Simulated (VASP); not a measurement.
# BN (P6_3/mmc) in VASP: notebook, part 2 of 2

VASP 6.6.1.

## Step 4: Single point, r2SCAN

This run uses another cell than the first one, of 9.31 Å³/atom.

POSCAR reads:

```
BN
1.0
    2.5009264718      0.0000000000      0.0000000000
   -1.2504632359      2.1658658576      0.0000000000
    0.0000000000      0.0000000000      6.8742626984
B N
2 2
Direct
    0.3333333333      0.6666666667      0.2500000000
    0.6666666667      0.3333333333      0.7500000000
    0.3333333333      0.6666666667      0.7500000000
    0.6666666667      0.3333333333      0.2500000000
```

INCAR.step1 reads:

```
ALGO     = Normal         # electronic algorithm
EDIFF    = 1E-4           # SCF threshold, eV
ENCUT    = 520            # plane-wave cutoff, eV
GGA      = PE             # functional
ISMEAR   = 0              # smearing method
LASPH    = T              # aspherical terms in the spheres
LCHARG   = F              # write CHGCAR
LREAL    = F              # projectors in reciprocal space
LWAVE    = T              # write WAVECAR
NBANDS   = 16             # bands
NELM     = 80             # most SCF steps
PREC     = Accurate       # precision mode
SIGMA    = 0.02           # smearing width, eV
```

INCAR.step2 reads:

```
ALGO     = Normal         # electronic algorithm
EDIFF    = 1E-6           # SCF threshold, eV
ENCUT    = 520            # plane-wave cutoff, eV
ISIF     = 2              # what is computed and relaxed
ISMEAR   = 0              # smearing method
ISTART   = 1            
LASPH    = T              # aspherical terms in the spheres
LCHARG   = F              # write CHGCAR
LMIXTAU  = T            
LREAL    = F              # projectors in reciprocal space
LWAVE    = F              # write WAVECAR
METAGGA  = R2SCAN         # meta-GGA
NBANDS   = 16             # bands
NELM     = 80             # most SCF steps
PREC     = Accurate       # precision mode
SIGMA    = 0.02           # smearing width, eV
```

KPOINTS reads:

```
k-points
0
Gamma
  12 12 4
```

Potentials or basis: VASP PAW PBE potentials, release 64 (B, N).

The run is started by

```sh
> cat potpaw_PBE.64/B/POTCAR potpaw_PBE.64/N/POTCAR > POTCAR
> cp INCAR.step1 INCAR
> mpirun -np 1 vasp_std > vasp.out
> cp INCAR.step2 INCAR
> mpirun -np 1 vasp_std > vasp.out
```

OUTCAR:

```text
EDIFF = 1E-6
   ENCUT = 520
   ISIF = 2
   ISMEAR = 0
   ISTART = 1
   LASPH = T
   LREAL = F
   METAGGA = R2SCAN
   NELM = 80
   PREC = Accurate

 ion  position               nearest neighbor table
   1  0.333  0.667  0.250-   4 1.44   4 1.44   4 1.44
   2  0.667  0.333  0.750-   3 1.44   3 1.44   3 1.44
   3  0.333  0.667  0.750-   2 1.44   2 1.44   2 1.44
   4  0.667  0.333  0.250-   1 1.44   1 1.44   1 1.44

  LATTYP: Found a hexagonal cell.
 ALAT       =     2.5009264718
 C/A-ratio  =     2.7486864472

  Lattice vectors:

 A1 = (   2.5009264718,   0.0000000000,   0.0000000000)
 A2 = (  -1.2504632359,   2.1658658576,   0.0000000000)
 A3 = (   0.0000000000,   0.0000000000,   6.8742626984)

Analysis of symmetry for initial positions (statically):
=====================================================================
 Subroutine PRICEL returns:
 Original cell was already a primitive cell.

 Routine SETGRP: Setting up the symmetry group for a
 hexagonal supercell.

[... 173 lines left out ...]
 E-fermi :   1.8687     XC(G=0): -10.5119

 val. band max:        1.7533356133   @ k =   0.3333   0.3333   0.5000
 cond. band min:       6.6803463911   @ k =   0.5000   0.0000   0.0000
 fundamental gap:      4.9270107778
 Fermi energy:         1.8687400658

 k-point     1 :       0.0000    0.0000    0.0000
  band No.  band energies     occupation
      1     -17.0313      2.00000
      2     -16.8097      2.00000
      3      -4.4967      2.00000
      4      -2.6505      2.00000
      5       0.4040      2.00000
      6       0.4040      2.00000
[... 433 lines left out ...]
      3      -5.4255      2.00000
      4      -5.3835      2.00000
      5      -1.9487      2.00000
      6      -1.9162      2.00000
[... 8 lines left out ...]
     15      19.4183      0.00000
     16      21.5382      0.00000

 [... further k-points ...]

------------------------ aborting loop because EDIFF is reached ----------------------------------------

  FORCE on cell =-STRESS in cart. coord.  units (eV):
  Direction    XX          YY          ZZ          XY          YZ          ZX
  --------------------------------------------------------------------------------------
  -------------------------------------------------------------------------------------
  Total        0.1610760      0.1610760     -0.0569327      0.0000000      0.0000000      0.0000000
  in kB        6.9307915      6.9307915     -2.4497045      0.0000000      0.0000000      0.0000000
  external PRESSURE =       3.8039595 kB  Pullay stress =       0.0000000 kB

 VOLUME and BASIS-vectors are now :
 -----------------------------------------------------------------------------
  energy-cutoff  :      520.00
  volume of cell :       37.24
      direct lattice vectors                 reciprocal lattice vectors
     2.500926472  0.000000000  0.000000000     0.399851819  0.230854556  0.000000000
    -1.250463236  2.165865858  0.000000000     0.000000000  0.461709111  0.000000000
     0.000000000  0.000000000  6.874262698     0.000000000  0.000000000  0.145470146

 POSITION                                       TOTAL-FORCE (eV/Angst)
 -----------------------------------------------------------------------------------
     -0.00000      1.44391      1.71857         0.000000     -0.000000      0.000000
      1.25046      0.72196      5.15570        -0.000000      0.000000      0.000000
     -0.00000      1.44391      5.15570         0.000000     -0.000000      0.000000
      1.25046      0.72196      1.71857        -0.000000     -0.000000     -0.000000
 -----------------------------------------------------------------------------------
    total drift:                               -0.000000      0.000000      0.000000

  FREE ENERGIE OF THE ION-ELECTRON SYSTEM (eV)
  ---------------------------------------------------
  free  energy   TOTEN  =       -38.5961280810 eV

  energy  without entropy=      -38.5961280810  energy(sigma->0) =      -38.59612808
```

OUTCAR.step1:

```text
EDIFF = 1E-4
   ENCUT = 520
   GGA = PE
   ISMEAR = 0
[... 688 lines left out ...]
     -0.00000      1.44391      1.71857         0.000000      0.000000      0.000000
      1.25046      0.72196      5.15570        -0.000000     -0.000000      0.000000
     -0.00000      1.44391      5.15570        -0.000000      0.000000      0.000000
      1.25046      0.72196      1.71857         0.000000     -0.000000      0.000000
 -----------------------------------------------------------------------------------
    total drift:                               -0.000000      0.000000      0.000000

  FREE ENERGIE OF THE ION-ELECTRON SYSTEM (eV)
  ---------------------------------------------------
  free  energy   TOTEN  =       -35.1695671931 eV

  energy  without entropy=      -35.1695671931  energy(sigma->0) =      -35.16956719
```

It took 58 s on 1 thread of Intel Xeon 6975P-C (Granite Rapids), shared host; peak memory 0.17 GiB.

What came out:

```yaml
Free_energy: -38.5961 eV
Pressure: 0.4 GPa
Band_gap_on_the_k_mesh: 4.93 eV (least direct gap 5.37 eV)
```

Stress tensor (GPa, compression positive):
```
 0.69  0.00  0.00
 0.00  0.69  0.00
 0.00  0.00 -0.24
```

Levels at points of the mesh, in eV from the valence-band top:
```csv
k point,band 5,band 6,band 7,band 8,band 9,band 10,band 11,band 12
"(0.00, 0.00, 0.00)",-1.35,-1.35,-1.32,-1.32,5.40,10.61,12.34,12.34
"(0.50, 0.00, 0.00)",-4.29,-4.24,-1.35,-0.51,4.93,6.19,10.21,10.73
"(0.00, 0.00, 0.50)",-1.34,-1.34,-1.34,-1.34,7.70,7.70,12.39,12.39
"(0.50, 0.00, 0.50)",-4.27,-4.27,-0.92,-0.92,5.36,5.36,10.65,10.65
```

Caveat: the PAW data sets were made with another functional, which shifts forces and pressure a little.

## Step 5: Single point, r2SCAN (biaxial strain in the a-b plane: +2.0 %)

POSCAR reads:

```
BN
1.0
    2.5509450013      0.0000000000      0.0000000000
   -1.2754725006      2.2091831747      0.0000000000
    0.0000000000      0.0000000000      6.7917715460
B N
2 2
Direct
    0.3333333333      0.6666666667      0.2500000000
    0.6666666667      0.3333333333      0.7500000000
    0.3333333333      0.6666666667      0.7500000000
    0.6666666667      0.3333333333      0.2500000000
```

INCAR.step1 reads:

```
PREC = Accurate ; ENCUT = 520
ISMEAR = 0 ; SIGMA = 0.02
LREAL = F ; LASPH = T
NELM = 100 ; NBANDS = 16
GGA = PE ; ALGO = Normal
EDIFF = 1E-4 ; LWAVE = T
LCHARG = F
```

INCAR.step2 reads:

```
PREC = Accurate ; ENCUT = 520
EDIFF = 1E-7 ; ISMEAR = 0
SIGMA = 0.02 ; LREAL = F
LASPH = T ; NELM = 100
ALGO = Normal ; ISIF = 2
LWAVE = F ; LCHARG = F
METAGGA = R2SCAN ; LMIXTAU = T
NBANDS = 16 ; ISTART = 1
```

KPOINTS reads:

```
regular mesh
0
Gamma
  12 12 4
```

Potentials or basis: VASP PAW PBE potentials, release 64 (B, N).

The run is started by

```sh
> cat potpaw_PBE.64/B/POTCAR potpaw_PBE.64/N/POTCAR > POTCAR
> cp INCAR.step1 INCAR
> mpirun -np 1 vasp_std > vasp.out
> cp INCAR.step2 INCAR
> mpirun -np 1 vasp_std > vasp.out
```

OUTCAR:

```text
PREC = Accurate
   ENCUT = 520
   EDIFF = 1E-7
   ISMEAR = 0
   LREAL = F
   LASPH = T
   NELM = 100
   ISIF = 2
   METAGGA = R2SCAN
   ISTART = 1

 ion  position               nearest neighbor table
   1  0.333  0.667  0.250-   4 1.47   4 1.47   4 1.47
   2  0.667  0.333  0.750-   3 1.47   3 1.47   3 1.47
   3  0.333  0.667  0.750-   2 1.47   2 1.47   2 1.47
   4  0.667  0.333  0.250-   1 1.47   1 1.47   1 1.47

  LATTYP: Found a hexagonal cell.
 ALAT       =     2.5509450013
 C/A-ratio  =     2.6624531468

  Lattice vectors:

 A1 = (   2.5509450013,   0.0000000000,   0.0000000000)
 A2 = (  -1.2754725006,   2.2091831747,   0.0000000000)
 A3 = (   0.0000000000,   0.0000000000,   6.7917715460)

Analysis of symmetry for initial positions (statically):
=====================================================================
 Subroutine PRICEL returns:
 Original cell was already a primitive cell.

 Routine SETGRP: Setting up the symmetry group for a
 hexagonal supercell.

 Subroutine GETGRP returns: Found 24 space group operations
 (whereof 12 operations were pure point group operations)
 out of a pool of 24 trial point group operations.

The static configuration has the point symmetry D_3d.
 The point group associated with its full space group is D_6h.

Analysis of symmetry for dynamics (positions and initial velocities):
=====================================================================
 Subroutine PRICEL returns:
 Original cell was already a primitive cell.

 Routine SETGRP: Setting up the symmetry group for a
 hexagonal supercell.

 Subroutine GETGRP returns: Found 24 space group operations
 (whereof 12 operations were pure point group operations)
 out of a pool of 24 trial point group operations.

The dynamic configuration has the point symmetry D_3d.
[... 122 lines left out ...]
   IMIX   =      4    mixing-type and parameters
     AMIX     =   0.40;   BMIX     =  1.00
     AMIX_MAG =   1.60;   BMIX_MAG =  1.00
  volume/ion in A,a.u.               =       9.57        64.57
  Fermi-wavevector in a.u.,A,eV,Ry     =   1.224079  2.313174 20.386561  1.498370
  Thomas-Fermi vector in A             =   2.359167
   LORBIT       =      0    0 simple, 1 ext, 2 COOP (PROOUT), +10 PAW based schemes
   METAGGA = R2SCAN    functional components
   LHFCALC =     F    Hartree Fock is set to
   AEXX    =    0.0000 exact exchange contribution
   IVDW    =     0    specifies the selected vdW correction
   LEPSILON=     F    determine dielectric tensor
   LRPA    =     F    only Hartree local field effects (RPA)
 non-spin polarized calculation
 Gauss-broadening in eV      SIGMA  =   0.02
  energy-cutoff  :      520.00
  volume of cell :       38.28
 maximum number of plane-waves:      1046
 NGX is ok and might be reduce to    20

 number of electron      16.0000003 magnetization

 Free energy of the ion-electron system (eV)
  ---------------------------------------------------
  ext. energy  EPLUGINS =         0.00000000
  ---------------------------------------------------
  free energy    TOTEN  =       -38.50891002 eV

  energy without entropy =      -38.50891002  energy(sigma->0) =      -38.50891002

 E-fermi :   1.6965     XC(G=0): -10.4640

 val. band max:        1.6030330402   @ k =   0.3333   0.3333   0.5000
 cond. band min:       6.4066030726   @ k =   0.5000   0.0000   0.0000
 fundamental gap:      4.8035700324
 Fermi energy:         1.6964704765

 k-point     1 :       0.0000    0.0000    0.0000
  band No.  band energies     occupation
      1     -16.8305      2.00000
      2     -16.5813      2.00000
      3      -4.4016      2.00000
      4      -2.4027      2.00000
      5       0.1942      2.00000
      6       0.1942      2.00000
[... 433 lines left out ...]
      3      -5.4429      2.00000
      4      -5.3917      2.00000
      5      -2.0289      2.00000
      6      -1.9887      2.00000
[... 8 lines left out ...]
     15      18.7113      0.00000
     16      20.5188      0.00000

 [... further k-points ...]

------------------------ aborting loop because EDIFF is reached ----------------------------------------

  FORCE on cell =-STRESS in cart. coord.  units (eV):
  Direction    XX          YY          ZZ          XY          YZ          ZX
  --------------------------------------------------------------------------------------
  -------------------------------------------------------------------------------------
  Total       -4.5592262     -4.5592262      0.0035817     -0.0000000      0.0000000      0.0000000
  in kB     -190.8472160   -190.8472159      0.1499278     -0.0000000      0.0000000      0.0000000
  external PRESSURE =    -127.1815014 kB  Pullay stress =       0.0000000 kB

 VOLUME and BASIS-vectors are now :
 -----------------------------------------------------------------------------
  energy-cutoff  :      520.00
  volume of cell :       38.28
      direct lattice vectors                 reciprocal lattice vectors
     2.550945001  0.000000000  0.000000000     0.392011588  0.226327996  0.000000000
    -1.275472501  2.209183175  0.000000000     0.000000000  0.452655991  0.000000000
     0.000000000  0.000000000  6.791771546     0.000000000  0.000000000  0.147236990

 POSITION                                       TOTAL-FORCE (eV/Angst)
 -----------------------------------------------------------------------------------
     -0.00000      1.47279      1.69794         0.000000      0.000000      0.000000
      1.27547      0.73639      5.09383        -0.000000     -0.000000      0.000000
     -0.00000      1.47279      5.09383        -0.000000     -0.000000      0.000000
      1.27547      0.73639      1.69794         0.000000      0.000000      0.000000
 -----------------------------------------------------------------------------------
    total drift:                                0.000000     -0.000000      0.000000

  FREE ENERGIE OF THE ION-ELECTRON SYSTEM (eV)
  ---------------------------------------------------
  free  energy   TOTEN  =       -38.5089100201 eV

  energy  without entropy=      -38.5089100201  energy(sigma->0) =      -38.50891002
```

OUTCAR.step1:

```text
PREC = Accurate
   ENCUT = 520
   ISMEAR = 0
   LREAL = F
[... 688 lines left out ...]
     -0.00000      1.47279      1.69794         0.000000      0.000000      0.000000
      1.27547      0.73639      5.09383        -0.000000     -0.000000      0.000000
     -0.00000      1.47279      5.09383        -0.000000      0.000000      0.000000
      1.27547      0.73639      1.69794         0.000000      0.000000      0.000000
 -----------------------------------------------------------------------------------
    total drift:                                0.000000     -0.000000      0.000000

  FREE ENERGIE OF THE ION-ELECTRON SYSTEM (eV)
  ---------------------------------------------------
  free  energy   TOTEN  =       -35.1165551650 eV

  energy  without entropy=      -35.1165551650  energy(sigma->0) =      -35.11655516
```

OSZICAR.step1:

```text
N       E                     dE             d eps       ncg     rms          rms(c)
DAV:   1     0.518810936601E+02    0.51881E+02   -0.79521E+03  1824   0.921E+02
DAV:   2    -0.346843515440E+02   -0.86565E+02   -0.78600E+02  2496   0.218E+02
DAV:   3    -0.383214961682E+02   -0.36371E+01   -0.36239E+01  2368   0.445E+01
DAV:   4    -0.383466697596E+02   -0.25174E-01   -0.25169E-01  2248   0.411E+00
DAV:   5    -0.383469137166E+02   -0.24396E-03   -0.24395E-03  2368   0.385E-01    0.108E+01
DAV:   6    -0.354074652816E+02    0.29394E+01   -0.50913E+00  2320   0.172E+01    0.477E+00
DAV:   7    -0.351886883776E+02    0.21878E+00   -0.48298E-01  2504   0.510E+00    0.305E+00
DAV:   8    -0.351204930140E+02    0.68195E-01   -0.22805E-01  2360   0.313E+00    0.476E-01
DAV:   9    -0.351154728793E+02    0.50201E-02   -0.14898E-02  2104   0.983E-01    0.181E-01
DAV:  10    -0.351164375196E+02   -0.96464E-03   -0.14533E-03  2136   0.284E-01    0.364E-02
DAV:  11    -0.351165434917E+02   -0.10597E-03   -0.97358E-05  1976   0.825E-02    0.223E-02
DAV:  12    -0.351165551650E+02   -0.11673E-04   -0.23133E-05  1536   0.394E-02
   1 F= -.35116555E+02 E0= -.35116555E+02  d E =-.263713E-16
```

It took 73 s on 1 thread of Intel Xeon 6975P-C (Granite Rapids), shared host; peak memory 0.17 GiB.

Results:

```
Free energy            : -38.5089 eV
Pressure               : -12.7 GPa
Band gap on the k mesh : 4.80 eV (least direct gap 5.20 eV)
```

Stress tensor (GPa, compression positive):
```
-19.08   0.00   0.00
  0.00 -19.08   0.00
  0.00   0.00   0.01
```

Levels at points of the mesh, in eV from the valence-band top:
| k point | band 5 | band 6 | band 7 | band 8 | band 9 | band 10 | band 11 | band 12 |
| --- | --- | --- | --- | --- | --- | --- | --- | --- |
| (0.00, 0.00, 0.00) | -1.41 | -1.41 | -1.37 | -1.37 | 5.48 | 10.60 | 11.84 | 11.84 |
| (0.50, 0.00, 0.00) | -4.19 | -4.13 | -1.34 | -0.42 | 4.80 | 6.11 | 9.67 | 10.06 |
| (0.00, 0.00, 0.50) | -1.39 | -1.39 | -1.39 | -1.39 | 7.78 | 7.78 | 11.90 | 11.90 |
| (0.50, 0.00, 0.50) | -4.16 | -4.16 | -0.86 | -0.86 | 5.24 | 5.24 | 10.03 | 10.03 |

Caveat: the cell differs from its parent crystal (biaxial strain in the a-b plane: +2.0 %); the stress differs along the axes, from -19 to 0 GPa; the PAW data sets were made with another functional, which shifts forces and pressure a little. A k mesh can miss the band edges.

## Step 6: Summary

| cell | gap on the mesh (eV) | pressure (GPa) |
| --- | --- | --- |
| a = 2.451, b = 2.451, c = 6.889 Å, angles 90.0, 90.0, 120.0°, 4 atoms | 5.04 | 16.1 |
| a = 2.451, b = 2.451, c = 6.957 Å, angles 90.0, 90.0, 120.0°, 4 atoms | 5.05 | 15.9 |
| a = 2.501, b = 2.501, c = 6.874 Å, angles 90.0, 90.0, 120.0°, 4 atoms | 4.93 | 0.4 |
| a = 2.551, b = 2.551, c = 6.792 Å, angles 90.0, 90.0, 120.0°, 4 atoms | 4.80 | -12.7 |

Alike in all rows: task single point; level r2SCAN; potentials or basis VASP PAW PBE potentials, release 64 (B, N); no spin polarisation; k mesh 12 × 12 × 4; cutoff (eV) 520; smearing gaussian 0.02 eV.

Caveats: the PAW data sets were made with another functional, which shifts forces and pressure a little; the stress differs along the axes, from -0 to 24 GPa (at least some runs); the stress differs along the axes, from -1 to 24 GPa (at least some runs); the stress differs along the axes, from -19 to 0 GPa (at least some runs).

Total energies depend on the potentials used, so only differences within one code and one set of settings carry meaning.
